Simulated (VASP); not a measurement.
Write the native input for VASP 6.6.1 that does the following.

```
Task                   : relaxation of cell and atoms
Functional             : PBE
Potentials or basis    : VASP PAW PBE potentials, release 64 (Ti_sv, B)
Cutoff                 : 600 eV
k mesh                 : 10 × 10 × 8
Occupations            : gaussian, width 0.1 eV
Spin                   : no spin polarisation
Dipole correction      : no
Further INCAR settings : ALGO = Normal; EDIFF = 1e-07; IBRION = 2; EDIFFG = -0.01; NSW = 100; ISIF = 3
```

The structure of Ti2B3 lies in POSCAR:

```
Ti2B3
1.0
    4.2160316005      0.0000000000      0.0000000000
    0.0000000000      4.2160316005      0.0000000000
    0.0000000000      0.0000000000      4.6424444665
Ti B
2 3
Direct
    0.0000000000      0.5000000000      0.5000000000
    0.5000000000      0.0000000000      0.5000000000
    0.5000000000      0.5000000000      0.0000000000
    0.5000000000      0.5000000000      0.3319149383
    0.5000000000      0.5000000000      0.6680850617
```

The cell was generated, and may not be a known phase.

The input as run:

INCAR

```
PREC = Accurate
ENCUT = 600
EDIFF = 1E-7
ISMEAR = 0
SIGMA = 0.1
LREAL = F
LASPH = T
NELM = 80
ALGO = Normal
ISIF = 3
LWAVE = F
LCHARG = F
GGA = PE
IBRION = 2
NSW = 100
EDIFFG = -0.01
```

KPOINTS

```
Automatic mesh
0
Gamma
  10 10 8
```

Potentials or basis: VASP PAW PBE potentials, release 64 (Ti_sv, B).

Run with:

```bash
$ cat potpaw_PBE.64/Ti_sv/POTCAR potpaw_PBE.64/B/POTCAR > POTCAR
$ mpirun -np 1 vasp_std > vasp.out
```

It gave:

```
Relaxed volume                        : 16.51 Å³/atom
Relaxed cell                          : a = 4.216 Å, b = 4.216 Å, c = 4.643 Å, α = 90.00°, β = 90.00°, γ = 90.00°
Space group after relaxing (to 0.1 Å) : P4/mmm (No. 123)
Energy gained by relaxing             : 0.0 meV/atom
Ionic steps                           : 3
Pressure after relaxing               : 0.0 GPa
Band gap on the k mesh                : zero (an odd number of electrons rules out a gap without spin polarisation)
```

Caveat: an odd number of electrons without spin polarisation forces a metal; a magnetic or distorted state may lie lower.

Wall time 3.1 min on 1 thread of Intel(R) Xeon(R) 6975P-C (Granite Rapids), on a shared host, peak memory 0.35 GiB.
